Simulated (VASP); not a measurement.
# ZnCu2SnS4 (I-4) in VASP: single point with PBE

Aim: the single point of ZnCu2SnS4 with PBE.

Everything below comes from runs of VASP 6.6.1. Logs are shortened: lines on timing, memory, paths and dates and some standing lists are left out, and cuts for length are marked.

## Step 1: The cell of the first run

Symmetry: I-4, No. 82, tetragonal system. The conventional cell has a = 5.434 Å, b = 5.434 Å, c = 10.850 Å, α = 90.00°, β = 90.00°, γ = 90.00°. Within 3.1 Å of Zn (site symmetry -4) lie 4 S at 2.33 Å. Cu (site symmetry -4) has 4 S at 2.33 Å within 3.1 Å. Cu (site symmetry -4) has 4 S at 2.33 Å within 3.1 Å. Within 3.2 Å of Sn (site symmetry -4) lie 4 S at 2.41 Å. S (site symmetry 1) has 1 Zn at 2.33 Å and 2 Cu at 2.33 Å and 1 Sn at 2.41 Å within 3.1 Å.

## Step 2: Single point, PBE

INCAR

```
PREC = Accurate
ENCUT = 600
EDIFF = 1E-6
ISMEAR = 0
SIGMA = 0.01
LREAL = F
LASPH = T
NELM = 120
ALGO = Normal
ISIF = 2
LWAVE = F
LCHARG = F
GGA = PE
NBANDS = 46
GGA_COMPAT = F
```

KPOINTS

```
regular mesh
0
Gamma
  5 5 5
```

POSCAR

```
ZnCu2SnS4
1.0
   -2.7171000000      2.7171000000      5.4248000000
    2.7171000000     -2.7171000000      5.4248000000
    2.7171000000      2.7171000000     -5.4248000000
Zn Cu Sn S
1 2 1 4
Direct
    0.2500000000      0.7500000000      0.5000000000
    0.0000000000      0.0000000000      0.0000000000
    0.7500000000      0.2500000000      0.5000000000
    0.5000000000      0.5000000000      0.0000000000
    0.3716100000      0.8844100000      0.9996000000
    0.1155900000      0.1151900000      0.4872000000
    0.8848100000      0.3720100000      0.0004000000
    0.6279900000      0.6283900000      0.5128000000
```

Potentials or basis: VASP PAW PBE potentials, release 64 (Zn, Cu, Sn_d, S).

Run with:

```
cat potpaw_PBE.64/Zn/POTCAR potpaw_PBE.64/Cu/POTCAR potpaw_PBE.64/Sn_d/POTCAR potpaw_PBE.64/S/POTCAR > POTCAR
mpirun -np 1 vasp_std > vasp.out
```

OUTCAR:

```text
PREC = Accurate
   ENCUT = 600
   EDIFF = 1E-6
   ISMEAR = 0
   LREAL = F
   LASPH = T
   NELM = 120
   ISIF = 2
   GGA = PE

 ion  position               nearest neighbor table
   1  0.250  0.750  0.500-   8 2.33   7 2.33   6 2.33   5 2.33
   2  0.000  0.000  0.000-   5 2.33   8 2.33   7 2.33   6 2.33
   3  0.750  0.250  0.500-   7 2.33   6 2.33   5 2.33   8 2.33
   4  0.500  0.500  0.000-   8 2.41   7 2.41   6 2.41   5 2.41
   5  0.372  0.884  1.000-   1 2.33   2 2.33   3 2.33   4 2.41
   6  0.116  0.115  0.487-   1 2.33   2 2.33   3 2.33   4 2.41
   7  0.885  0.372  0.000-   1 2.33   2 2.33   3 2.33   4 2.41
   8  0.628  0.628  0.513-   1 2.33   2 2.33   3 2.33   4 2.41

  LATTYP: Found a body centered tetragonal cell.
 ALAT       =     5.4342000000
 C/A-ratio  =     1.9965404291

  Lattice vectors:

 A1 = (  -2.7171000000,   2.7171000000,   5.4248000000)
 A2 = (   2.7171000000,  -2.7171000000,   5.4248000000)
 A3 = (   2.7171000000,   2.7171000000,  -5.4248000000)

Analysis of symmetry for initial positions (statically):
=====================================================================
 Subroutine PRICEL returns:
 Original cell was already a primitive cell.

 Routine SETGRP: Setting up the symmetry group for a
 body centered tetragonal supercell.

 Subroutine GETGRP returns: Found  4 space group operations
 (whereof  4 operations were pure point group operations)
 out of a pool of 16 trial point group operations.

The static configuration has the point symmetry S_4 .

Analysis of symmetry for dynamics (positions and initial velocities):
=====================================================================
 Subroutine PRICEL returns:
 Original cell was already a primitive cell.

 Routine SETGRP: Setting up the symmetry group for a
 body centered tetragonal supercell.

 Subroutine GETGRP returns: Found  4 space group operations
 (whereof  4 operations were pure point group operations)
 out of a pool of 16 trial point group operations.

The dynamic configuration has the point symmetry S_4 .

 Subroutine INISYM returns: Found  4 space group operations
 (whereof  4 operations are pure point group operations),
 and found     1 'primitive' translations

----------------------------------------------------------------------------------------

                                     Primitive cell

  volume of cell :     160.1972

[... 102 lines left out ...]
   ISIF   =      2    stress and relaxation
   ISYM   =      2    0-nonsym 1-usesym 2-fastsym
   POTIM  = 0.5000    time-step for ionic-motion
   TEBEG  =    0.0;   TEEND  =   0.0 temperature during run
   PSTRESS=    0.0 pullay stress
   NELECT =      72.0000    total number of electrons
   NUPDOWN=      -1.0000    fix difference up-down
   EMIN   =  10.00;   EMAX   =-10.00  energy-range for DOS
   EFERMI =   0.00;   METHOD = LEGACY
   ISMEAR =     0;   SIGMA  =   0.01  broadening in eV -4-tet -1-fermi 0-gaus
   EFERMI_NEDOS =   21; number of points for ismear=-14 and -15
   IALGO  =     38    algorithm
   IMIX   =      4    mixing-type and parameters
     AMIX     =   0.40;   BMIX     =  1.00
     AMIX_MAG =   1.60;   BMIX_MAG =  1.00
  volume/ion in A,a.u.               =      20.02       135.13
  Fermi-wavevector in a.u.,A,eV,Ry     =   1.254009  2.369734 21.395688  1.572539
  Thomas-Fermi vector in A             =   2.387835
   LORBIT       =      0    0 simple, 1 ext, 2 COOP (PROOUT), +10 PAW based schemes
   GGA     = PE    functional components
   LHFCALC =     F    Hartree Fock is set to
   AEXX    =    0.0000 exact exchange contribution
   IVDW    =     0    specifies the selected vdW correction
   LEPSILON=     F    determine dielectric tensor
   LRPA    =     F    only Hartree local field effects (RPA)
 non-spin polarized calculation
 Gauss-broadening in eV      SIGMA  =   0.01
  energy-cutoff  :      600.00
  volume of cell :      160.20
 maximum number of plane-waves:      5397
 NGX is ok and might be reduce to    54

 number of electron      71.9999998 magnetization

 Free energy of the ion-electron system (eV)
  ---------------------------------------------------
  ext. energy  EPLUGINS =         0.00000000
  ---------------------------------------------------
  free energy    TOTEN  =       -32.51613665 eV

  energy without entropy =      -32.51613665  energy(sigma->0) =      -32.51613665

 E-fermi :   4.9658     XC(G=0):  -9.7837

 val. band max:        4.8675764962   @ k =   0.0000   0.0000   0.0000
 cond. band min:       5.1868613634   @ k =   0.0000   0.0000   0.0000
 fundamental gap:      0.3192848671
 Fermi energy:         4.9658294334

 k-point     1 :       0.0000    0.0000    0.0000
  band No.  band energies     occupation
      1     -17.4253      2.00000
      2     -17.4210      2.00000
      3     -17.4210      2.00000
      4     -17.3329      2.00000
      5     -17.3250      2.00000
      6      -9.6973      2.00000
[... 1018 lines left out ...]
     45      11.2242      0.00000
     46      11.2242      0.00000

------------------------ aborting loop because EDIFF is reached ----------------------------------------

  FORCE on cell =-STRESS in cart. coord.  units (eV):
  Direction    XX          YY          ZZ          XY          YZ          ZX
  --------------------------------------------------------------------------------------
  -------------------------------------------------------------------------------------
  Total        2.1713044      2.1713044      2.0646159      0.0000001      0.0000000      0.0000000
  in kB       21.7158244     21.7158244     20.6488035      0.0000008      0.0000000      0.0000000
  external PRESSURE =      21.3601508 kB  Pullay stress =       0.0000000 kB

 VOLUME and BASIS-vectors are now :
 -----------------------------------------------------------------------------
  energy-cutoff  :      600.00
  volume of cell :      160.20
      direct lattice vectors                 reciprocal lattice vectors
    -2.717100000  2.717100000  5.424800000     0.000000000  0.184019727  0.092169297
     2.717100000 -2.717100000  5.424800000     0.184019727  0.000000000  0.092169297
     2.717100000  2.717100000 -5.424800000     0.184019727  0.184019727  0.000000000

 POSITION                                       TOTAL-FORCE (eV/Angst)
 -----------------------------------------------------------------------------------
      2.71710      0.00000      2.71240         0.000000      0.000000      0.000000
      0.00000      0.00000      0.00000         0.000000      0.000000      0.000000
      0.00000      2.71710      2.71240         0.000000      0.000000      0.000000
      0.00000      0.00000      5.42480         0.000000      0.000000      0.000000
      4.10934      1.32268      1.39103         0.528887     -0.138785      0.182725
      1.32268      1.32486     -1.39103        -0.138785     -0.528887     -0.182725
     -1.39224      1.39442      6.81583        -0.528887      0.138785      0.182725
      1.39442      1.39224      4.03377         0.138785      0.528887     -0.182725
 -----------------------------------------------------------------------------------
    total drift:                               -0.000001     -0.000001     -0.000001

  FREE ENERGIE OF THE ION-ELECTRON SYSTEM (eV)
  ---------------------------------------------------
  free  energy   TOTEN  =       -32.5161366488 eV

  energy  without entropy=      -32.5161366488  energy(sigma->0) =      -32.51613665
```

Wall time 12 min (1 thread of Intel Xeon 8259CL, shared host); peak memory 0.52 GiB.

Results:

```yaml
Free_energy: -32.5161 eV
Pressure: 2.1 GPa
Largest_force: 0.577 eV/Å
Band_gap_on_the_k_mesh: 0.32 eV
```

Forces on the atoms (eV/Å):
```
Zn   0.000  0.000  0.000
Cu   0.000  0.000  0.000
Cu   0.000  0.000  0.000
Sn   0.000  0.000  0.000
S    0.529 -0.139  0.183
S   -0.139 -0.529 -0.183
S   -0.529  0.139  0.183
S    0.139  0.529 -0.183
```

Caveat: semilocal functionals underestimate gaps, and a narrow one can read as zero; spin-orbit coupling is left out, which moves the levels of the heavy elements.
